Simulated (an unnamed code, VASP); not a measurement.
GaP: VASP beside the unnamed code

POSCAR

```
GaP
1.0
    0.0000000000      2.7254102088      2.7254102088
    2.7254102088      0.0000000000      2.7254102088
    2.7254102088      2.7254102088      0.0000000000
Ga P
1 1
Direct
    0.0000000000      0.0000000000      0.0000000000
    0.2500000000      0.2500000000      0.2500000000
```

INCAR.step1

```
ALGO = Normal ; EDIFF = 1E-5
ENCUT = 520 ; GGA = PE
ISIF = 2 ; ISMEAR = 0
KPAR = 2 ; LASPH = True
LREAL = False ; LWAVE = True
NBANDS = 16 ; NELM = 80
PREC = Accurate ; SIGMA = 0.01
```

File INCAR.step2:

```
ALGO = Normal ; EDIFF = 1E-6
ENCUT = 520 ; GGA = PE
HFSCREEN = 0.2079 ; ISIF = 2
ISMEAR = 0 ; ISTART = 1
KPAR = 2 ; LASPH = True
LCHARG = True ; LHFCALC = True
LREAL = False ; LVHAR = True
LWAVE = False ; NBANDS = 16
NELM = 80 ; PREC = Accurate
PRECFOCK = Normal ; SIGMA = 0.01
```

The input KPOINTS:

```
k-points
0
Gamma
  6 6 6
```

Input for the unnamed code:

```yaml
crystal:
  lattice:
    - [0.0, 2.7254102088, 2.7254102088]
    - [2.7254102088, 0.0, 2.7254102088]
    - [2.7254102088, 2.7254102088, 0.0]
  atoms:
    - { symbol: Ga, position: [0.0, 0.0, 0.0] }
    - { symbol: P, position: [0.25, 0.25, 0.25] }
kpoints:
  mp_grid: { grid: [6, 6, 6] }
  band_path:
    path:
      - [0.0, 0.0, 0.0]
      - [-0.5, -0.5, 0.0]
      - [-0.375, -0.375, 0.25]
      - [-0.375, 0.0, 0.375]
      - [0.0, 0.0, 0.5]
      - [-0.5, -0.25, 0.25]
      - [0.0, 0.424479, 0.424479]
    npoints: 1
hamiltonian:
  xc: hse06
scf:
  occupations: { method: fixed }
  n_extra_bands: 4
output:
  forces: true
  stress: true
  eigenvalues: true
  write_density: true
  write_potential: true
  elf: true
  volumetric_format: npy
```

Alike in both runs: task single point; functional HSE06; k mesh 6 × 6 × 6; no spin polarisation.

|  | VASP | unnamed code |
| --- | --- | --- |
| version | VASP 6.6.1 | unnamed code |
| potentials or method | VASP PAW PBE potentials, release 64 (Ga_d, P) | plane waves, PAW |
| plane-wave cutoff (eV) | 520 | 420 |
| occupations | gaussian, width 0.01 eV | fixed |
| valence electrons in the cell | 18 | 18 |

VASP gave:

```
gap on the k mesh at the Fermi level (eV) : 2.29
pressure (GPa)                            : 0.6
```

Q: Estimate the unnamed code's values.

A: gap on the k mesh at the Fermi level (eV): 2.29; pressure (GPa): 0.7.

The unnamed code's warnings: stress exchange threshold loose, stress scf threshold loose.

Time and hardware:

- unnamed code: 10 s of wall time on 4 threads of an AMD EPYC 9R45 (Zen 5), started by `dft run input.yaml --threads 4 --pin off --max-ram 4608MiB --backend cpu --events-out ev --progress --plain --runs-dir out`.

Each run was timed once on a host shared with other jobs, which can slow it. A run may also have computed things that aren't shown. The unnamed code was a development build. These times show the scale of the cost.
